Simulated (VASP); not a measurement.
Here is a VASP 6.6.1 calculation.

The input INCAR:

```
SYSTEM = NbSeN
PREC = Accurate ; ENCUT = 600
EDIFF = 1E-6 ; ISMEAR = -1
SIGMA = 0.05 ; LREAL = .False.
LASPH = .True. ; NELM = 120
ALGO = Normal ; ISIF = 2
LWAVE = .False. ; LCHARG = .True.
GGA = PS ; LELF = .True.
LVHAR = .True. ; NBANDS = 33
GGA_COMPAT = .False.
```

The input KPOINTS:

```
Automatic mesh
0
Gamma
  5 5 3
  0 0 0
```

Contents of POSCAR:

```
NbSeN
1.0
    3.6724980000      0.0550874700      0.0000000000
    0.0550874700      3.6724980000      0.0000000000
    0.0000000000      0.0000000000      6.3781640000
Nb Se N
2 2 2
Direct
    0.5000000000      0.0000000000      0.1730290000
    0.0000000000      0.5000000000      0.8269710000
    0.5000000000      0.0000000000      0.6185240000
    0.0000000000      0.5000000000      0.3814760000
    0.5000000000      0.5000000000      0.0000000000
    0.0000000000      0.0000000000      0.0000000000
```

Potentials or basis: VASP PAW PBE potentials, release 64 (Nb_sv, Se, N).

Run with:

```console
$ cat potpaw_PBE.64/Nb_sv/POTCAR potpaw_PBE.64/Se/POTCAR potpaw_PBE.64/N/POTCAR > POTCAR
$ mpirun -np 1 vasp_std > vasp.out
```

Q: Predict the pressure.

A: -9.2 GPa.

Q: What does it give for the band gap on the k mesh?

A: Zero (bands 24 and 25 overlap by 0.50 eV).

Q: Estimate the largest force.

A: 0.676 eV/Å.

Stress tensor (GPa, compression positive):
```
-9.28 -2.30  0.00
-2.30 -9.28  0.00
 0.00  0.00 -9.16
```

Caveat: the cell stands under tension; the PAW data sets were made with another functional, which shifts forces and pressure a little.

The PBEsol single point behind this (6 atoms in its input) took 96 s of wall time on one MPI rank of Intel Xeon (Emerald Rapids). The host was shared, so the time is rough.
